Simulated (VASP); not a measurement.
# Sn (I4_1/amd) in VASP: a series of runs, part 3 of 3

VASP 6.6.1.

### 5 Relaxation of shape and atoms at fixed volume, LDA (26.95 Å³/atom)

This run uses another cell than the first one, of 26.95 Å³/atom.

The input, INCAR:

```
ALGO = Fast ; EDIFF = 1E-6
EDIFFG = -0.01 ; ENCUT = 600
GGA = CA ; IBRION = 2
ISIF = 4 ; ISMEAR = 0
LASPH = True ; LCHARG = False
LREAL = False ; LWAVE = False
NELM = 80 ; NSW = 50
PREC = Accurate ; SIGMA = 0.1
```

The input, KPOINTS:

```
k-points
0
Gamma
  16 16 16
```

The input, POSCAR:

```
Sn
1.0
   -2.9229753448      2.9229753448      1.5769468973
    2.9229753448     -2.9229753448      1.5769468973
    2.9229753448      2.9229753448     -1.5769468973
Sn
2
Direct
    0.0000000000      0.0000000000      0.0000000000
    0.7500000000      0.2500000000      0.5000000000
```

Potentials or basis: VASP PAW LDA potentials, release 64 (Sn_d).

Command:

```
> cat potpaw_LDA.64/Sn_d/POTCAR > POTCAR
> mpirun -np 1 vasp_std > vasp.out
```

OUTCAR:

```text
EDIFF = 1E-6
   EDIFFG = -0.01
   ENCUT = 600
   GGA = CA
   IBRION = 2
   ISIF = 4
   ISMEAR = 0
   LASPH = True
   LREAL = False
   NELM = 80
   NSW = 50
   PREC = Accurate

 ion  position               nearest neighbor table
   1  0.000  0.000  0.000-   2 3.03   2 3.03   2 3.03   2 3.03
   2  0.750  0.250  0.500-   1 3.03   1 3.03   1 3.03   1 3.03

  LATTYP: Found a body centered tetragonal cell.
 ALAT       =     5.8459506896
 C/A-ratio  =     0.5395005812

  Lattice vectors:

 A1 = (  -2.9229753448,   2.9229753448,   1.5769468973)
 A2 = (   2.9229753448,  -2.9229753448,   1.5769468973)
 A3 = (   2.9229753448,   2.9229753448,  -1.5769468973)

Analysis of symmetry for initial positions (statically):
=====================================================================
 Subroutine PRICEL returns:
 Original cell was already a primitive cell.

 Routine SETGRP: Setting up the symmetry group for a
 body centered tetragonal supercell.

 Subroutine GETGRP returns: Found 16 space group operations
 (whereof  8 operations were pure point group operations)
 out of a pool of 16 trial point group operations.

The static configuration has the point symmetry D_2d.
 The point group associated with its full space group is D_4h.

Analysis of symmetry for dynamics (positions and initial velocities):
=====================================================================
 Subroutine PRICEL returns:
 Original cell was already a primitive cell.

 Routine SETGRP: Setting up the symmetry group for a
 body centered tetragonal supercell.

 Subroutine GETGRP returns: Found 16 space group operations
 (whereof  8 operations were pure point group operations)
 out of a pool of 16 trial point group operations.

The dynamic configuration has the point symmetry D_2d.
 The point group associated with its full space group is D_4h.

 Subroutine INISYM returns: Found 16 space group operations
 (whereof  8 operations are pure point group operations),
 and found     1 'primitive' translations

----------------------------------------------------------------------------------------

                                     Primitive cell

  volume of cell :      53.8924

  direct lattice vectors                    reciprocal lattice vectors
    -2.922975345  2.922975345  1.576946897     0.000000000  0.171058576  0.317068381
     2.922975345 -2.922975345  1.576946897     0.171058576  0.000000000  0.317068381
     2.922975345  2.922975345 -1.576946897     0.171058576  0.171058576  0.000000000

  length of vectors
     4.424288785  4.424288785  4.424288785     0.360268504  0.360268504  0.241913358

  position of ions in fractional coordinates (direct lattice)
     0.000000000  0.000000000  0.000000000
     0.750000000  0.250000000  0.500000000

  ion indices of the primitive-cell ions
   primitive index   ion index
                 1           1
                 2           2

----------------------------------------------------------------------------------------

 KPOINTS: k-points

Automatic generation of k-mesh.
 Grid dimensions read from file:
 generate k-points for:   16   16   16

 Generating k-lattice:

  Cartesian coordinates                     Fractional coordinates (reciprocal lattice)
     0.000000000  0.010691161  0.019816774     0.062500000  0.000000000  0.000000000
     0.010691161  0.000000000  0.019816774     0.000000000  0.062500000  0.000000000
     0.010691161  0.010691161  0.000000000     0.000000000  0.000000000  0.062500000

  Length of vectors
     0.022516781  0.022516781  0.015119585

  Shift w.r.t. Gamma in fractional coordinates (k-lattice)
     0.000000000  0.000000000  0.000000000

 Subroutine IBZKPT returns following result:
 ===========================================

 Found    349 irreducible k-points:

 Following reciprocal coordinates:
            Coordinates               Weight
  0.000000  0.000000  0.000000      1.000000
  0.062500  0.000000  0.000000      8.000000
  0.125000  0.000000  0.000000      8.000000
  0.187500  0.000000  0.000000      8.000000
  0.250000  0.000000  0.000000      8.000000
  0.312500  0.000000  0.000000      8.000000
[... 16 lines left out ...]
 -0.125000  0.062500  0.000000     16.000000
 -0.062500  0.062500  0.000000      4.000000
 [... further k-points ...]
   k-points           NKPTS =    349   k-points in BZ     NKDIM =    349   number of bands    NBANDS=     18
   number of dos      NEDOS =    301   number of ions     NIONS =      2
   total plane-waves  NPLWV =  46656
   dimension x,y,z NGX =    36 NGY =   36 NGZ =   36
   dimension x,y,z NGXF=    72 NGYF=   72 NGZF=   72
   ions per type =               2
   NGX,Y,Z   is equivalent  to a cutoff of  13.53, 13.53, 13.53 a.u.
   NGXF,Y,Z  is equivalent  to a cutoff of  27.05, 27.05, 27.05 a.u.
 SYSTEM =  unknown system
   PREC   = accura    normal or accurate (medium, high low for compatibility)
   ISTART =      0    job   : 0-new  1-cont  2-samecut
   ICHARG =      2    charge: 1-file 2-atom 10-const
   ISPIN  =      1    spin polarized calculation?
   LNONCOLLINEAR =      F non collinear calculations
   LSORBIT =      F    spin-orbit coupling
   LASPH  =      T    aspherical Exc in radial PAW
   ENCUT  =  600.0 eV  44.10 Ry    6.64 a.u.   8.84  8.84  8.84*2*pi/ulx,y,z
   NELM   =     80;   NELMIN=  2; NELMDL= -5     # of ELM steps
   EDIFF  = 0.1E-05   stopping-criterion for ELM
   LREAL  =      F    real-space projection
   EDIFFG = -.1E-01   stopping-criterion for IOM
   NSW    =     50    number of steps for IOM
   IBRION =      2    ionic relax: 0-MD 1-quasi-New 2-CG
   NFREE  =      1    steps in history (QN), initial steepest desc. (CG)
   ISIF   =      4    stress and relaxation
   ISYM   =      2    0-nonsym 1-usesym 2-fastsym
   POTIM  = 0.5000    time-step for ionic-motion
   TEBEG  =    0.0;   TEEND  =   0.0 temperature during run
   PSTRESS=    0.0 pullay stress
   NELECT =      28.0000    total number of electrons
   NUPDOWN=      -1.0000    fix difference up-down
   EMIN   =  10.00;   EMAX   =-10.00  energy-range for DOS
   EFERMI =   0.00;   METHOD = LEGACY
   ISMEAR =     0;   SIGMA  =   0.10  broadening in eV -4-tet -1-fermi 0-gaus
   EFERMI_NEDOS =   21; number of points for ismear=-14 and -15
   IALGO  =     68    algorithm
   IMIX   =      4    mixing-type and parameters
     AMIX     =   0.40;   BMIX     =  1.00
     AMIX_MAG =   1.60;   BMIX_MAG =  1.00
  volume/ion in A,a.u.               =      26.95       181.84
  Fermi-wavevector in a.u.,A,eV,Ry     =   1.316088  2.487046 23.566496  1.732089
  Thomas-Fermi vector in A             =   2.446225
   LORBIT       =      0    0 simple, 1 ext, 2 COOP (PROOUT), +10 PAW based schemes
   GGA     = CA    functional components
   LHFCALC =     F    Hartree Fock is set to
   AEXX    =    0.0000 exact exchange contribution
   IVDW    =     0    specifies the selected vdW correction
   LEPSILON=     F    determine dielectric tensor
   LRPA    =     F    only Hartree local field effects (RPA)
 conjugate gradient relaxation of ions
 non-spin polarized calculation
 RMM-DIIS sequential band-by-band and
 Gauss-broadening in eV      SIGMA  =   0.10
  energy-cutoff  :      600.00
  volume of cell :       53.89
 maximum number of plane-waves:      1830
   NGX = 17   NGY = 17   NGZ = 17

 number of electron      28.0000001 magnetization

 Free energy of the ion-electron system (eV)
  ---------------------------------------------------
  ext. energy  EPLUGINS =         0.00000000
  ---------------------------------------------------
  free energy    TOTEN  =        -8.97690909 eV

  energy without entropy =       -8.97223146  energy(sigma->0) =       -8.97457028

 E-fermi :   7.7901     XC(G=0): -10.5799

 val. band max:        7.7697897996   @ k =  -0.2500   0.5000   0.1250
 cond. band min:       7.7923988459   @ k =  -0.4375   0.1875  -0.0000
 fundamental gap:      0.0226090463
 Fermi energy:         7.7901331444

 k-point     1 :       0.0000    0.0000    0.0000
  band No.  band energies     occupation
      1     -13.7738      2.00000
      2     -13.6972      2.00000
      3     -13.6441      2.00000
      4     -13.6417      2.00000
      5     -13.4738      2.00000
      6     -13.4738      2.00000
[... 10 lines left out ...]
     17      13.9026      0.00000
     18      14.7869      0.00000
[... 466 lines left out ...]
      2     -13.6977      2.00000
      3     -13.6437      2.00000
      4     -13.6413      2.00000
      5     -13.4753      2.00000
      6     -13.4721      2.00000
[... 10 lines left out ...]
     17      13.6944      0.00000
     18      14.7979      0.00000

 [... further k-points ...]

------------------------ aborting loop because EDIFF is reached ----------------------------------------

  FORCE on cell =-STRESS in cart. coord.  units (eV):
  Direction    XX          YY          ZZ          XY          YZ          ZX
  --------------------------------------------------------------------------------------
  -------------------------------------------------------------------------------------
  Total       -0.5187807     -0.5187807     -0.5152518      0.0000000      0.0000000      0.0000000
  in kB      -15.4229350    -15.4229350    -15.3180239      0.0000000      0.0000000      0.0000000
  external PRESSURE =     -15.3879646 kB  Pullay stress =       0.0000000 kB

 VOLUME and BASIS-vectors are now :
 -----------------------------------------------------------------------------
  energy-cutoff  :      600.00
  volume of cell :       53.89
      direct lattice vectors                 reciprocal lattice vectors
    -2.922975345  2.922975345  1.576946897     0.000000000  0.171058576  0.317068381
     2.922975345 -2.922975345  1.576946897     0.171058576  0.000000000  0.317068381
     2.922975345  2.922975345 -1.576946897     0.171058576  0.171058576  0.000000000

 POSITION                                       TOTAL-FORCE (eV/Angst)
 -----------------------------------------------------------------------------------
      0.00000      0.00000      0.00000         0.000000     -0.000000     -0.000000
      0.00000      2.92298      0.78847        -0.000000      0.000000      0.000000
 -----------------------------------------------------------------------------------
    total drift:                               -0.000000      0.000000     -0.000000

  FREE ENERGIE OF THE ION-ELECTRON SYSTEM (eV)
  ---------------------------------------------------
  free  energy   TOTEN  =        -8.9769090910 eV

  energy  without entropy=       -8.9722314639  energy(sigma->0) =       -8.97457028

 reached required accuracy - stopping structural energy minimisation
```

OSZICAR:

```text
N       E                     dE             d eps       ncg     rms          rms(c)
DAV:   1     0.211240074901E+03    0.21124E+03   -0.16270E+04 12576   0.265E+03
DAV:   2     0.102957568456E+02   -0.20094E+03   -0.19876E+03 12568   0.476E+02
DAV:   3    -0.840923516945E+01   -0.18705E+02   -0.18494E+02 14404   0.146E+02
DAV:   4    -0.899460550587E+01   -0.58537E+00   -0.58347E+00 14406   0.279E+01
DAV:   5    -0.901686253986E+01   -0.22257E-01   -0.22255E-01 17014   0.500E+00    0.247E+00
RMM:   6    -0.898794693926E+01    0.28916E-01   -0.34428E-02 13265   0.257E+00    0.141E+00
RMM:   7    -0.897714043715E+01    0.10807E-01   -0.25735E-02 12795   0.199E+00    0.132E-01
RMM:   8    -0.897678851084E+01    0.35193E-03   -0.38131E-03 14428   0.880E-01    0.521E-02
RMM:   9    -0.897689216280E+01   -0.10365E-03   -0.10743E-03 15665   0.316E-01    0.391E-02
RMM:  10    -0.897690405345E+01   -0.11891E-04   -0.16791E-04 14028   0.198E-01    0.279E-02
RMM:  11    -0.897690425678E+01   -0.20333E-06   -0.78761E-05 14558   0.119E-01    0.108E-02
RMM:  12    -0.897690845204E+01   -0.41953E-05   -0.45195E-05 15398   0.653E-02    0.925E-03
RMM:  13    -0.897690909098E+01   -0.63894E-06   -0.75953E-06 10545   0.368E-02
   1 F= -.89769091E+01 E0= -.89745703E+01  d E =-.897691E+01
```

CONTCAR:

```text
Sn
   1.00000000000000
    -2.9229753448000002    2.9229753448000002    1.5769468973000000
     2.9229753448000002   -2.9229753448000002    1.5769468973000000
     2.9229753448000002    2.9229753448000002   -1.5769468973000000
  Sn
     2
Direct
     0.0000000000000000    0.0000000000000000    0.0000000000000000
     0.7500000000000000    0.2500000000000000    0.5000000000000000

  0.00000000E+00  0.00000000E+00  0.00000000E+00
  0.00000000E+00  0.00000000E+00  0.00000000E+00
```

Run time: 5.4 min. Hardware: 1 thread of Intel Xeon Platinum 8275CL at 3.00GHz (Skylake/Cascade Lake), shared host; peak memory 0.44 GiB.

Results:

```
Free energy             : -8.9769 eV
Pressure after relaxing : -1.5 GPa
Band gap on the k mesh  : zero (bands 14 and 15 overlap by 4.24 eV)
```

Final structure:
```
CELL_PARAMETERS angstrom
-2.92298 2.92298 1.57695
2.92298 -2.92298 1.57695
2.92298 2.92298 -1.57695
ATOMIC_POSITIONS crystal
Sn 0.00000 0.00000 0.00000
Sn 0.75000 0.25000 0.50000
```

Caveat: spin-orbit coupling is left out, which moves the levels of the heavy elements.

### 6 Overview

```tsv
cell	gap on the mesh (eV)	pressure (GPa)
relaxed from a = 4.245 Å, angles 97.3, 97.3, 138.2°, 2 atoms	none	7.2
relaxed from a = 4.291 Å, angles 97.3, 97.3, 138.2°, 2 atoms	none	4.5
relaxed from a = 4.337 Å, angles 97.3, 97.3, 138.2°, 2 atoms	none	2.2
relaxed from a = 4.424 Å, angles 97.3, 97.3, 138.2°, 2 atoms	none	-1.5
```

Alike in all rows: task relaxation of shape and atoms at fixed volume; level LDA; potentials or basis VASP PAW LDA potentials, release 64 (Sn_d); no spin polarisation; k mesh 16 × 16 × 16; cutoff (eV) 600; smearing gaussian 0.1 eV.

Caveats: spin-orbit coupling is left out, which moves the levels of the heavy elements.

Absolute energies hang on the potentials; compare differences alone.

The gap in the log of VASP goes by the Fermi energy; the results here count the filled bands.